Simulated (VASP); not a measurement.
AgI: elastic constants with PBE

AgI:

```
Ag I
1.0
     0.00000    3.23650    3.23650
     3.23650    0.00000    3.23650
     3.23650    3.23650    0.00000
Ag I
1 1
Direct
  0.00000 0.00000 0.00000
  0.25000 0.25000 0.25000
```

```yaml
Program: VASP 6.6.1
Task: elastic constants
Functional: PBE
Potentials_or_basis: VASP PAW PBE potentials, release 64 (Ag, I)
Cutoff: 500 eV
k_mesh: 6 × 6 × 6
Occupations: gaussian, width 0.01 eV
Spin: no spin polarisation
Dipole_correction: no
Ions_in_elastic_constants: relaxed
Further_INCAR_settings: ALGO = Normal; EDIFF = 1e-08; NBANDS = 16; IBRION = 6; POTIM = 0.015; NSW = 1; ISIF = 3
```

The elastic constants C11, C12, C44 are 40, 36, 7 GPa. The voigt bulk modulus is 37 GPa and the highest phonon frequency at Γ, LO-TO splitting left out is 109 cm⁻¹.

Phonon frequencies in cm⁻¹ (negative: imaginary):
```tsv
q point	frequencies
(0.000, 0.000, 0.000)	0 0 0 109 109 109
```

Elastic tensor in Voigt notation (GPa, in the Cartesian axes of the cell as first typed):
```
40 36 36  0  0  0
36 40 36  0  0  0
36 36 40  0  0  0
 0  0  0  7  0  0
 0  0  0  0  7  0
 0  0  0  0  0  7
```

Clamped-ion elastic tensor (GPa):
```
40 36 36  0  0  0
36 40 36  0  0  0
36 36 40  0  0  0
 0  0  0 28  0  0
 0  0  0  0 28  0
 0  0  0  0  0 28
```

It took 17 min on 1 thread of Intel Xeon 8259CL (shared host), peak memory 0.3 GiB.

Pressure term: the cell is under a pressure of 2.2 GPa, the mean of the first three numbers on OUTCAR's first "in kB" line. By convention, VASP's IBRION = 6 tables give the curvature of the energy in logarithmic strain, while the moduli and stability follow from the slopes of stress against strain. In a stressed cell the two differ by the pressure in the nine constants of the upper-left block (C11, C12, …, C33). So 2.2 GPa was added to those nine, and the others, such as C44, are unchanged. That makes C11 40 GPa in place of 38, and the Voigt bulk modulus 37 GPa in place of 35.

Caveat: the cell is under stress, which shifts elastic constants.
